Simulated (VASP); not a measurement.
Input of a VASP 6.6.1 run:

Contents of INCAR:

```
  PREC = Accurate
  ENCUT = 520
  EDIFF = 1E-6
  ISMEAR = -1
  SIGMA = 0.01
  LREAL = False
  LASPH = True
  NELM = 120
  ALGO = Normal
  ISIF = 2
  LWAVE = False
  LCHARG = True
  LELF = True
  LVHAR = True
  NELECT = 126.0
  NBANDS = 78
  GGA_COMPAT = False
```

The input KPOINTS:

```
Automatic mesh
0
Gamma
  1 1 1
  0.25 0.25 0.25
```

POSCAR

```
MgSi6O16
1.0
    0.0000000000      5.0813926900      7.0944098900
    5.0813926900      0.0000000000      7.0944098900
    5.0813926900      5.0813926900      0.0000000000
Si Mg O
6 1 16
Direct
    0.2757093100      0.2522007100      0.4740337800
    0.7561866500      0.7189286000      1.0073031500
    0.5919914200      0.1380970700      0.6507646500
    0.3573783700      0.8748971500      0.4048096500
    0.8948023400      0.3464263500      0.8657945400
   -0.0178576300      0.0126944400      0.2634699100
    0.1740772600      0.6293334700      0.0422476000
    0.0785159900      0.3539451600      0.6668816400
    0.5607176000      0.7954762800      0.2133587900
    0.4221005400      0.3454445500      0.7315289300
    0.9846368500      0.8651747900      0.1885828500
    0.4904362300      0.0741076800      0.5676073500
    0.9729236400      0.5909800200      1.0646094100
    0.1897138000      0.8708422100      0.3674796300
    0.7815205000      0.2874538900      0.8228562600
    0.0045585400      0.1909036400      0.0766582700
    0.4467890600      0.7084468400      0.6169162000
    0.2482595100      0.1143923500      0.4024737000
    0.7390191400      0.5838321500      0.9222148200
    0.2592085800      0.7945487600      0.7895424900
    0.7804883800      0.1302632500      0.4476537200
    0.2986967500      0.4124919000      0.2783859000
    0.7128298900      0.9265444600      0.8283795500
```

Potentials or basis: VASP PAW LDA potentials, release 64 (Si, Mg, O).

Launch:

```console
$ cat potpaw_LDA.64/Si/POTCAR potpaw_LDA.64/Mg/POTCAR potpaw_LDA.64/O/POTCAR > POTCAR
$ mpirun -np 1 vasp_std > vasp.out
```

Problem. Predict the largest force.

Solution. 0.562 eV/Å.

Forces on the atoms (eV/Å):
```
Si  -0.026 -0.035 -0.057
Si   0.018 -0.039 -0.005
Si  -0.083  0.066 -0.015
Si  -0.031 -0.072 -0.003
Si   0.065  0.023  0.106
Si   0.036  0.098  0.052
Mg   0.177 -0.012 -0.091
O   -0.190  0.069 -0.201
O    0.001 -0.052 -0.027
O   -0.403  0.124 -0.069
O   -0.027  0.156  0.287
O    0.345 -0.200  0.261
O    0.118 -0.255  0.094
O    0.162 -0.209  0.279
O    0.164  0.221  0.324
O   -0.048 -0.224 -0.319
O    0.383 -0.396 -0.114
O   -0.040  0.391  0.052
O   -0.100  0.366  0.183
O   -0.393  0.106  0.040
O   -0.190  0.070 -0.239
O    0.077 -0.037 -0.339
O   -0.015 -0.158 -0.196
```

Caveat: the cell carries a net charge on a neutralising background, which shifts energy and pressure.

Time and hardware: the LDA single point behind this (23 atoms in its input) took 9 min of wall time on one MPI rank of Intel Xeon 8481C. The host was shared, so the time is rough.
